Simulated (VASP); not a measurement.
# CsCl (P4/mmm) in VASP: further runs

CsCl is run at these levels: PBE; tasks: single point.

Everything below comes from runs of VASP 6.6.1. Logs are shortened: lines on timing, memory, paths and dates and some standing lists are left out, and cuts for length are marked.

### Step 1. The cell of the first run

It takes space group P4/mmm (No. 123, tetragonal). Conventional cell: a = 4.123 Å, b = 4.123 Å, c = 3.917 Å, α = 90.00°, β = 90.00°, γ = 90.00°. Within 4.6 Å of Cs (site symmetry 4/mmm) lie 8 Cl at 3.51 Å and 6 Cs at 3.92 to 4.12 Å. Cl (site symmetry 4/mmm) has 8 Cs at 3.51 Å and 6 Cl at 3.92 to 4.12 Å within 4.6 Å.

### Step 2. Single point, PBE (strain +0.000 along x and y, -0.050 along z)

Contents of INCAR:

```
ALGO = Normal
EDIFF = 1E-6
ENCUT = 500
GGA = PE
GGA_COMPAT = F
ISIF = 2
ISMEAR = 0
LASPH = T
LCHARG = T
LELF = T
LREAL = F
LVHAR = T
LWAVE = F
NBANDS = 15
NELM = 120
PREC = Accurate
SIGMA = 0.05
```

Contents of KPOINTS:

```
k-points
0
Gamma
  6 6 6
```

Contents of POSCAR:

```
CsCl
1.0
    4.1230000000      0.0000000000      0.0000000000
    0.0000000000      4.1230000000      0.0000000000
    0.0000000000      0.0000000000      3.9168500000
Cs Cl
1 1
Direct
    0.0000000000      0.0000000000      0.0000000000
    0.5000000000      0.5000000000      0.5000000000
```

Potentials or basis: VASP PAW PBE potentials, release 64 (Cs_sv, Cl).

On the command line:

```console
$ cat potpaw_PBE.64/Cs_sv/POTCAR potpaw_PBE.64/Cl/POTCAR > POTCAR
$ mpirun -np 1 vasp_std > vasp.out
```

OUTCAR:

```text
EDIFF = 1E-6
   ENCUT = 500
   GGA = PE
   ISIF = 2
   ISMEAR = 0
   LASPH = T
   LREAL = F
   NELM = 120
   PREC = Accurate

 ion  position               nearest neighbor table
   1  0.000  0.000  0.000-
   2  0.500  0.500  0.500-

  LATTYP: Found a simple tetragonal cell.
 ALAT       =     4.1230000000
 C/A-ratio  =     0.9500000000

  Lattice vectors:

 A1 = (   4.1230000000,   0.0000000000,   0.0000000000)
 A2 = (   0.0000000000,   4.1230000000,   0.0000000000)
 A3 = (   0.0000000000,   0.0000000000,   3.9168500000)

Analysis of symmetry for initial positions (statically):
=====================================================================
 Subroutine PRICEL returns:
 Original cell was already a primitive cell.

 Routine SETGRP: Setting up the symmetry group for a
 simple tetragonal supercell.

 Subroutine GETGRP returns: Found 16 space group operations
 (whereof 16 operations were pure point group operations)
 out of a pool of 16 trial point group operations.

The static configuration has the point symmetry D_4h.

Analysis of symmetry for dynamics (positions and initial velocities):
=====================================================================
 Subroutine PRICEL returns:
 Original cell was already a primitive cell.

 Routine SETGRP: Setting up the symmetry group for a
 simple tetragonal supercell.

 Subroutine GETGRP returns: Found 16 space group operations
 (whereof 16 operations were pure point group operations)
 out of a pool of 16 trial point group operations.

The dynamic configuration has the point symmetry D_4h.

 Subroutine INISYM returns: Found 16 space group operations
 (whereof 16 operations are pure point group operations),
 and found     1 'primitive' translations

----------------------------------------------------------------------------------------

                                     Primitive cell

  volume of cell :      66.5830

  direct lattice vectors                    reciprocal lattice vectors
     4.123000000  0.000000000  0.000000000     0.242541838  0.000000000  0.000000000
     0.000000000  4.123000000  0.000000000     0.000000000  0.242541838  0.000000000
     0.000000000  0.000000000  3.916850000     0.000000000  0.000000000  0.255307198

  length of vectors
     4.123000000  4.123000000  3.916850000     0.242541838  0.242541838  0.255307198

  position of ions in fractional coordinates (direct lattice)
[... 75 lines left out ...]
   LSORBIT =      F    spin-orbit coupling
   LASPH  =      T    aspherical Exc in radial PAW
   ENCUT  =  500.0 eV  36.75 Ry    6.06 a.u.   7.52  7.52  7.14*2*pi/ulx,y,z
   NELM   =    120;   NELMIN=  2; NELMDL= -5     # of ELM steps
   EDIFF  = 0.1E-05   stopping-criterion for ELM
   LREAL  =      F    real-space projection
[... 7 lines left out ...]
   TEBEG  =    0.0;   TEEND  =   0.0 temperature during run
   PSTRESS=    0.0 pullay stress
   NELECT =      16.0000    total number of electrons
   NUPDOWN=      -1.0000    fix difference up-down
   EMIN   =  10.00;   EMAX   =-10.00  energy-range for DOS
   EFERMI =   0.00;   METHOD = LEGACY
   ISMEAR =     0;   SIGMA  =   0.05  broadening in eV -4-tet -1-fermi 0-gaus
   EFERMI_NEDOS =   21; number of points for ismear=-14 and -15
   IALGO  =     38    algorithm
   IMIX   =      4    mixing-type and parameters
     AMIX     =   0.40;   BMIX     =  1.00
     AMIX_MAG =   1.60;   BMIX_MAG =  1.00
  volume/ion in A,a.u.               =      33.29       224.66
  Fermi-wavevector in a.u.,A,eV,Ry     =   1.017795  1.923354 14.094364  1.035907
  Thomas-Fermi vector in A             =   2.151216
   LORBIT       =      0    0 simple, 1 ext, 2 COOP (PROOUT), +10 PAW based schemes
   GGA     = PE    functional components
   LHFCALC =     F    Hartree Fock is set to
   AEXX    =    0.0000 exact exchange contribution
   IVDW    =     0    specifies the selected vdW correction
   LEPSILON=     F    determine dielectric tensor
   LRPA    =     F    only Hartree local field effects (RPA)
 non-spin polarized calculation
 Gauss-broadening in eV      SIGMA  =   0.05
  energy-cutoff  :      500.00
  volume of cell :       66.58
 maximum number of plane-waves:      1712
   NGX = 15   NGY = 15   NGZ = 15

 number of electron      16.0000001 magnetization

 Free energy of the ion-electron system (eV)
  ---------------------------------------------------
  ext. energy  EPLUGINS =         0.00000000
  ---------------------------------------------------
  free energy    TOTEN  =        -6.48060146 eV

  energy without entropy =       -6.48060146  energy(sigma->0) =       -6.48060146

 E-fermi :   0.3150     XC(G=0):  -8.4945

 val. band max:        0.0886807108   @ k =   0.0000   0.0000   0.0000
 cond. band min:       5.2417062249   @ k =   0.0000   0.0000   0.0000
 fundamental gap:      5.1530255141
 Fermi energy:         0.3150496754

 k-point     1 :       0.0000    0.0000    0.0000
  band No.  band energies     occupation
      1     -19.3727      2.00000
      2     -12.2809      2.00000
      3      -5.8737      2.00000
      4      -5.8737      2.00000
      5      -5.6910      2.00000
      6      -0.0784      2.00000
      7      -0.0784      2.00000
      8       0.0887      2.00000
      9       5.2417      0.00000
     10       5.3020      0.00000
     11       5.5317      0.00000
     12       9.8466      0.00000
     13      10.3575      0.00000
     14      10.3575      0.00000
[... 401 lines left out ...]
      2     -12.2230      2.00000
      3      -6.5694      2.00000
      4      -6.5220      2.00000
      5      -5.6027      2.00000
      6      -0.6369      2.00000
      7      -0.4625      2.00000
      8      -0.2352      2.00000
      9       6.2904      0.00000
     10       6.3674      0.00000
     11       8.1759      0.00000
     12       8.3193      0.00000
     13      10.0370      0.00000
     14      11.6947      0.00000
     15      12.3691      0.00000

 [... further k-points ...]
[... 5 lines left out ...]
  --------------------------------------------------------------------------------------
  -------------------------------------------------------------------------------------
  Total        0.6792084      0.6792084      1.3331797      0.0000000      0.0000000      0.0000000
  in kB       16.3436860     16.3436860     32.0800956      0.0000000      0.0000000      0.0000000
  external PRESSURE =      21.5891559 kB  Pullay stress =       0.0000000 kB

 VOLUME and BASIS-vectors are now :
 -----------------------------------------------------------------------------
  energy-cutoff  :      500.00
  volume of cell :       66.58
      direct lattice vectors                 reciprocal lattice vectors
     4.123000000  0.000000000  0.000000000     0.242541838  0.000000000  0.000000000
     0.000000000  4.123000000  0.000000000     0.000000000  0.242541838  0.000000000
     0.000000000  0.000000000  3.916850000     0.000000000  0.000000000  0.255307198

 POSITION                                       TOTAL-FORCE (eV/Angst)
 -----------------------------------------------------------------------------------
      0.00000      0.00000      0.00000         0.000000      0.000000      0.000000
      2.06150      2.06150      1.95843         0.000000      0.000000      0.000000
 -----------------------------------------------------------------------------------
    total drift:                                0.000000      0.000000      0.000000

  FREE ENERGIE OF THE ION-ELECTRON SYSTEM (eV)
  ---------------------------------------------------
  free  energy   TOTEN  =        -6.4806014584 eV

  energy  without entropy=       -6.4806014584  energy(sigma->0) =       -6.48060146
```

Run time: 40 s. Hardware: 1 thread of Intel Xeon 8259CL, shared host; peak memory 0.18 GiB.

Results:

```yaml
Free_energy: -6.4806 eV
Pressure: 2.2 GPa
Band_gap_on_the_k_mesh: 5.15 eV, direct
```

Stress tensor (GPa, compression positive):
```
1.63 0.00 0.00
0.00 1.63 0.00
0.00 0.00 3.21
```

Levels at points of the mesh, in eV from the valence-band top:
| k point | band 6 | band 7 | band 8 | band 9 | band 10 | band 11 |
| --- | --- | --- | --- | --- | --- | --- |
| (0.00, 0.00, 0.00) | -0.17 | -0.17 | 0.00 | 5.15 | 5.21 | 5.44 |
| (0.50, 0.00, 0.00) | -1.38 | -0.51 | -0.24 | 6.23 | 7.62 | 8.99 |
| (0.50, 0.50, 0.00) | -0.51 | -0.51 | -0.07 | 5.80 | 6.22 | 8.29 |
| (0.00, 0.00, 0.50) | -1.42 | -0.45 | -0.45 | 6.44 | 7.98 | 9.07 |
| (0.50, 0.00, 0.50) | -0.62 | -0.54 | -0.26 | 5.79 | 5.92 | 7.61 |
| (0.50, 0.50, 0.50) | -1.38 | -1.33 | -1.33 | 8.40 | 8.40 | 8.93 |

Caveat: the cell differs from its parent crystal (strain +0.000 along x and y, -0.050 along z); spin-orbit coupling is left out, which moves the levels of the heavy elements. A k mesh can miss the band edges.

### Step 3. Single point, PBE (strain -0.025 along x and y, +0.000 along z)

Contents of INCAR:

```
PREC     = Accurate       # precision mode
ENCUT    = 500            # plane-wave cutoff, eV
EDIFF    = 1E-6           # SCF threshold, eV
ISMEAR   = 0              # smearing method
SIGMA    = 0.05           # smearing width, eV
LREAL    = False          # projectors in reciprocal space
LASPH    = True           # aspherical terms in the spheres
NELM     = 120            # most SCF steps
ALGO     = Normal         # electronic algorithm
ISIF     = 2              # what is computed and relaxed
LWAVE    = False          # write WAVECAR
LCHARG   = False          # write CHGCAR
GGA      = PE             # functional
NBANDS   = 15             # bands
GGA_COMPAT= False
```

Contents of KPOINTS:

```
regular mesh
0
Gamma
  6 6 6
```

Contents of POSCAR:

```
CsCl
1.0
    4.0199250000      0.0000000000      0.0000000000
    0.0000000000      4.0199250000      0.0000000000
    0.0000000000      0.0000000000      4.1230000000
Cs Cl
1 1
Direct
    0.0000000000      0.0000000000      0.0000000000
    0.5000000000      0.5000000000      0.5000000000
```

Potentials or basis: VASP PAW PBE potentials, release 64 (Cs_sv, Cl).

On the command line:

```console
$ cat potpaw_PBE.64/Cs_sv/POTCAR potpaw_PBE.64/Cl/POTCAR > POTCAR
$ mpirun -np 1 vasp_std > vasp.out
```

Run time: 42 s. Hardware: 1 thread of Intel Xeon 8259CL, shared host; peak memory 0.18 GiB.

Results (log left out):

* Free energy: -6.4896 eV
* Pressure: 2.1 GPa
* Band gap on the k mesh: 5.27 eV, direct

Stress tensor (GPa, compression positive):
```
2.39 0.00 0.00
0.00 2.39 0.00
0.00 0.00 1.64
```

Levels at points of the mesh, in eV from the valence-band top:
```tsv
k point	band 5	band 6	band 7	band 8	band 9	band 10	band 11	band 12
(0.00, 0.00, 0.00)	-5.78	-0.07	0.00	0.00	5.27	5.34	5.49	10.10
(0.50, 0.00, 0.00)	-5.60	-1.31	-0.39	-0.26	6.43	7.90	9.17	9.28
(0.50, 0.50, 0.00)	-5.56	-0.48	-0.48	-0.17	5.90	6.01	7.84	7.84
(0.00, 0.00, 0.50)	-5.62	-1.29	-0.29	-0.29	6.34	7.70	9.14	9.28
(0.50, 0.00, 0.50)	-5.51	-0.47	-0.44	-0.08	5.95	6.10	8.04	8.16
(0.50, 0.50, 0.50)	-6.32	-1.26	-1.26	-1.24	8.51	8.77	8.77	10.65
```

Caveat: the cell differs from its parent crystal (strain -0.025 along x and y, +0.000 along z); spin-orbit coupling is left out, which moves the levels of the heavy elements.
